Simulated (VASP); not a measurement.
# C (P-1) in VASP: a series of runs, part 2 of 3

VASP 6.6.1.

## 4. Single point, PBEsol (the part above a cut slid along it)

The input, INCAR:

```
ALGO     = Fast           # electronic algorithm
EDIFF    = 1E-7           # SCF threshold, eV
ENCUT    = 520            # plane-wave cutoff, eV
GGA      = PS             # functional
ISIF     = 2              # what is computed and relaxed
ISMEAR   = 0              # smearing method
LASPH    = T              # aspherical terms in the spheres
LCHARG   = T              # write CHGCAR
LELF     = T              # ELF
LREAL    = F              # projectors in reciprocal space
LVHAR    = T            
LWAVE    = F              # write WAVECAR
NBANDS   = 31             # bands
NELM     = 80             # most SCF steps
PREC     = Accurate       # precision mode
SIGMA    = 0.05           # smearing width, eV
```

The input, KPOINTS:

```
k-points
0
Gamma
  11 7 3
```

The input, POSCAR:

```
C
1.0
   -2.1294220588     -1.2294315772      0.0088643343
    1.3950280734      0.0000000000     -3.6324024213
    4.5159354290     -9.0158315659      3.0033637928
C
10
Direct
    0.8110906011      0.1555174266      0.0666694635
    0.3444239344      0.3221840932      0.2666694635
   -0.1222427322      0.4888507599      0.4666694635
    0.4110906011      0.6555174266      0.6666694635
   -0.0555760656      0.8221840932      0.8666694635
    0.4555760656     -0.1221840932      0.9333305365
    0.3222427322      0.2111492401      0.1333305365
    0.8555760656      0.3778159068      0.3333305365
    0.3889093989      0.5444825735      0.5333305365
   -0.0777572678      0.7111492401      0.7333305365
```

Potentials or basis: VASP PAW PBE potentials, release 64 (C).

Command:

```console
$ cat potpaw_PBE.64/C/POTCAR > POTCAR
$ mpirun -np 1 vasp_std > vasp.out
```

OUTCAR:

```text
EDIFF = 1E-7
   ENCUT = 520
   GGA = PS
   ISIF = 2
   ISMEAR = 0
   LASPH = T
   LREAL = F
   NELM = 80
   PREC = Accurate

 ion  position               nearest neighbor table
   1  0.811  0.156  0.067-   7 1.42   7 1.42   6 1.76
   2  0.344  0.322  0.267-   8 1.42   8 1.42   7 1.42
   3  0.878  0.489  0.467-   9 1.42   9 1.42   8 1.42
   4  0.411  0.656  0.667-  10 1.42  10 1.42   9 1.42
   5  0.944  0.822  0.867-   6 1.42   6 1.42  10 1.42
   6  0.456  0.878  0.933-   5 1.42   5 1.42   1 1.76
   7  0.322  0.211  0.133-   1 1.42   1 1.42   2 1.42
   8  0.856  0.378  0.333-   2 1.42   2 1.42   3 1.42
   9  0.389  0.544  0.533-   3 1.42   3 1.42   4 1.42
  10  0.922  0.711  0.733-   4 1.42   4 1.42   5 1.42

  LATTYP: Found a triclinic cell.
 ALAT       =    15.6167926646
 B/A-ratio  =     0.5677694219
 C/A-ratio  =     1.3515761877
 COS(alpha) =     0.0010444592
 COS(beta)  =     0.6811045856
 COS(gamma) =     0.7321761570

  Lattice vectors:

 A1 = (   2.5329648354,  11.4746947203, -10.2858973040)
 A2 = (   4.9194782056,   1.2294315772,  -7.2736691769)
 A3 = (  -8.2974768726,  19.2610947090,  -2.3831894986)

Analysis of symmetry for initial positions (statically):
=====================================================================
 Subroutine PRICEL returns:
 Original cell was already a primitive cell.

 Routine SETGRP: Setting up the symmetry group for a
 triclinic supercell.

 Subroutine GETGRP returns: Found  2 space group operations
 (whereof  1 operations were pure point group operations)
 out of a pool of  2 trial point group operations.

The static configuration has the point symmetry C_1 .
 The point group associated with its full space group is S_2 .

Analysis of symmetry for dynamics (positions and initial velocities):
=====================================================================
 Subroutine PRICEL returns:
 Original cell was already a primitive cell.

 Routine SETGRP: Setting up the symmetry group for a
 triclinic supercell.

 Subroutine GETGRP returns: Found  2 space group operations
 (whereof  1 operations were pure point group operations)
 out of a pool of  2 trial point group operations.

The dynamic configuration has the point symmetry C_1 .
 The point group associated with its full space group is S_2 .

 Subroutine INISYM returns: Found  2 space group operations
 (whereof  1 operations are pure point group operations),
 and found     1 'primitive' translations

----------------------------------------------------------------------------------------

                                     Primitive cell

  volume of cell :      94.9435

  direct lattice vectors                    reciprocal lattice vectors
    -2.129422059 -1.229431577  0.008864334    -0.344932845 -0.216902406 -0.132471832
     1.395028073  0.000000000 -3.632402421     0.038049064 -0.067782002 -0.260687110
     4.515935429 -9.015831566  3.003363793     0.047036297 -0.081338402  0.018064341

  length of vectors
     2.458865365  3.891073204 10.521363300     0.428455490  0.272029227  0.095680036

  position of ions in fractional coordinates (direct lattice)
[... 74 lines left out ...]
  0.454545  0.285714 -0.000000      2.000000
 -0.454545  0.285714  0.000000      2.000000
 [... further k-points ...]
   k-points           NKPTS =    116   k-points in BZ     NKDIM =    116   number of bands    NBANDS=     31
   number of dos      NEDOS =    301   number of ions     NIONS =     10
   total plane-waves  NPLWV =  43200
   dimension x,y,z NGX =    18 NGY =   30 NGZ =   80
   dimension x,y,z NGXF=    36 NGYF=   60 NGZF=  160
   ions per type =              10
   NGX,Y,Z   is equivalent  to a cutoff of  12.17, 12.82, 12.64 a.u.
   NGXF,Y,Z  is equivalent  to a cutoff of  24.34, 25.63, 25.28 a.u.
 SYSTEM =  unknown system
   PREC   = accura    normal or accurate (medium, high low for compatibility)
   ISTART =      0    job   : 0-new  1-cont  2-samecut
   ICHARG =      2    charge: 1-file 2-atom 10-const
   ISPIN  =      1    spin polarized calculation?
   LNONCOLLINEAR =      F non collinear calculations
   LSORBIT =      F    spin-orbit coupling
   LASPH  =      T    aspherical Exc in radial PAW
   ENCUT  =  520.0 eV  38.22 Ry    6.18 a.u.   4.57  7.23 19.56*2*pi/ulx,y,z
   NELM   =     80;   NELMIN=  2; NELMDL= -5     # of ELM steps
   EDIFF  = 0.1E-06   stopping-criterion for ELM
   LREAL  =      F    real-space projection
   EDIFFG = 0.1E-05   stopping-criterion for IOM
   NSW    =      0    number of steps for IOM
   IBRION =     -1    ionic relax: 0-MD 1-quasi-New 2-CG
   NFREE  =      0    steps in history (QN), initial steepest desc. (CG)
   ISIF   =      2    stress and relaxation
   ISYM   =      2    0-nonsym 1-usesym 2-fastsym
   POTIM  = 0.5000    time-step for ionic-motion
   TEBEG  =    0.0;   TEEND  =   0.0 temperature during run
   PSTRESS=    0.0 pullay stress
   NELECT =      40.0000    total number of electrons
   NUPDOWN=      -1.0000    fix difference up-down
   EMIN   =  10.00;   EMAX   =-10.00  energy-range for DOS
   EFERMI =   0.00;   METHOD = LEGACY
   ISMEAR =     0;   SIGMA  =   0.05  broadening in eV -4-tet -1-fermi 0-gaus
   EFERMI_NEDOS =   21; number of points for ismear=-14 and -15
   IALGO  =     68    algorithm
   IMIX   =      4    mixing-type and parameters
     AMIX     =   0.40;   BMIX     =  1.00
     AMIX_MAG =   1.60;   BMIX_MAG =  1.00
  volume/ion in A,a.u.               =       9.49        64.07
  Fermi-wavevector in a.u.,A,eV,Ry     =   1.227269  2.319202 20.492948  1.506189
  Thomas-Fermi vector in A             =   2.362239
   LORBIT       =      0    0 simple, 1 ext, 2 COOP (PROOUT), +10 PAW based schemes
   GGA     = PS    functional components
   LHFCALC =     F    Hartree Fock is set to
   AEXX    =    0.0000 exact exchange contribution
   IVDW    =     0    specifies the selected vdW correction
   LEPSILON=     F    determine dielectric tensor
   LRPA    =     F    only Hartree local field effects (RPA)
 non-spin polarized calculation
 RMM-DIIS sequential band-by-band and
 Gauss-broadening in eV      SIGMA  =   0.05
  energy-cutoff  :      520.00
  volume of cell :       94.94
 maximum number of plane-waves:      2585
   NGX =  9   NGY = 15   NGZ = 39

 number of electron      40.0000003 magnetization

 Free energy of the ion-electron system (eV)
  ---------------------------------------------------
  ext. energy  EPLUGINS =         0.00000000
  ---------------------------------------------------
  free energy    TOTEN  =       -93.68696370 eV

  energy without entropy =      -93.68654630  energy(sigma->0) =      -93.68675500

 E-fermi :   3.9841     XC(G=0): -10.0992

 val. band max:        3.9607131363   @ k =  -0.3636   0.2857   0.3333
 cond. band min:       4.0098192444   @ k =   0.3636   0.4286  -0.0000
 fundamental gap:      0.0491061081
 Fermi energy:         3.9841004165

 k-point     1 :       0.0000    0.0000    0.0000
  band No.  band energies     occupation
      1     -15.5200      2.00000
      2     -14.7110      2.00000
      3     -14.3142      2.00000
      4     -12.0011      2.00000
      5     -11.5227      2.00000
      6      -7.5066      2.00000
[... 805 lines left out ...]
     30      13.6986      0.00000
     31      14.4888      0.00000

 [... further k-points ...]

------------------------ aborting loop because EDIFF is reached ----------------------------------------

  FORCE on cell =-STRESS in cart. coord.  units (eV):
  Direction    XX          YY          ZZ          XY          YZ          ZX
  --------------------------------------------------------------------------------------
  -------------------------------------------------------------------------------------
  Total        6.2424042     -9.9962638     -1.1001347     -4.8506749     -2.7089646     -2.1399297
  in kB      105.3409598   -168.6875756    -18.5648415    -81.8554409    -45.7139461    -36.1114470
  external PRESSURE =     -27.3038191 kB  Pullay stress =       0.0000000 kB

 VOLUME and BASIS-vectors are now :
 -----------------------------------------------------------------------------
  energy-cutoff  :      520.00
  volume of cell :       94.94
      direct lattice vectors                 reciprocal lattice vectors
    -2.129422059 -1.229431577  0.008864334    -0.344932845 -0.216902406 -0.132471832
     1.395028073  0.000000000 -3.632402421     0.038049064 -0.067782002 -0.260687110
     4.515935429 -9.015831566  3.003363793     0.047036297 -0.081338402  0.018064341

 POSITION                                       TOTAL-FORCE (eV/Angst)
 -----------------------------------------------------------------------------------
     -1.20913     -1.59826     -0.35748         3.418675      3.998745      2.538609
      0.92029     -2.82769     -0.36634         0.623633     -0.083229     -0.425985
      0.92029     -5.28656     -0.36634         0.096214     -0.063846      0.049835
      3.04972     -6.51599     -0.37521         0.094190     -0.089434     -0.023159
      3.04972     -8.97485     -0.37521         0.667676     -0.290966      0.227233
      4.46932     -8.97485     -0.38141        -3.418675     -3.998745     -2.538609
      0.21048     -1.59826     -0.36368        -0.667676      0.290966     -0.227233
      0.21048     -4.05712     -0.36368        -0.094190      0.089434      0.023159
      2.33990     -5.28656     -0.37255        -0.096214      0.063846     -0.049835
      2.33990     -7.74542     -0.37255        -0.623633      0.083229      0.425985
 -----------------------------------------------------------------------------------
    total drift:                                0.000000     -0.000001      0.000000

  FREE ENERGIE OF THE ION-ELECTRON SYSTEM (eV)
  ---------------------------------------------------
  free  energy   TOTEN  =       -93.6869637038 eV

  energy  without entropy=      -93.6865463007  energy(sigma->0) =      -93.68675500
```

It took 7.4 min on 1 thread of Oxide Virtual Turin-like, shared host; peak memory 0.3 GiB.

Results:

```yaml
Free_energy: -93.6870 eV
Pressure: -2.7 GPa
Largest_force: 5.841 eV/Å
Band_gap_on_the_k_mesh: zero (bands 20 and 21 overlap by 0.05 eV)
```

Forces on the atoms (eV/Å):
```
C    3.419  3.999  2.539
C    0.624 -0.083 -0.426
C    0.096 -0.064  0.050
C    0.094 -0.089 -0.023
C    0.668 -0.291  0.227
C   -3.419 -3.999 -2.539
C   -0.668  0.291 -0.227
C   -0.094  0.089  0.023
C   -0.096  0.064 -0.050
C   -0.624  0.083  0.426
```

Stress tensor (GPa, compression positive):
```
 10.53  -8.19  -3.61
 -8.19 -16.87  -4.57
 -3.61  -4.57  -1.86
```

Levels at points of the mesh, in eV from the Fermi level:
| k point | band 18 | band 19 | band 20 | band 21 | band 22 | band 23 |
| --- | --- | --- | --- | --- | --- | --- |
| (0.00, 0.00, 0.00) | -3.30 | -2.94 | -2.04 | 2.79 | 2.88 | 3.76 |

Caveat: the cell differs from its parent crystal (the part above a cut slid along it); the stress differs along the axes, from -17 to 11 GPa; this functional lacks dispersion, which binds layers or chains, so the pressure and a relaxed spacing across them are unreliable; the PAW data sets were made with another functional, which shifts forces and pressure a little.

(Continued in part 3 of 3.)

The gap in the log of VASP goes by the Fermi energy; the results here count the filled bands.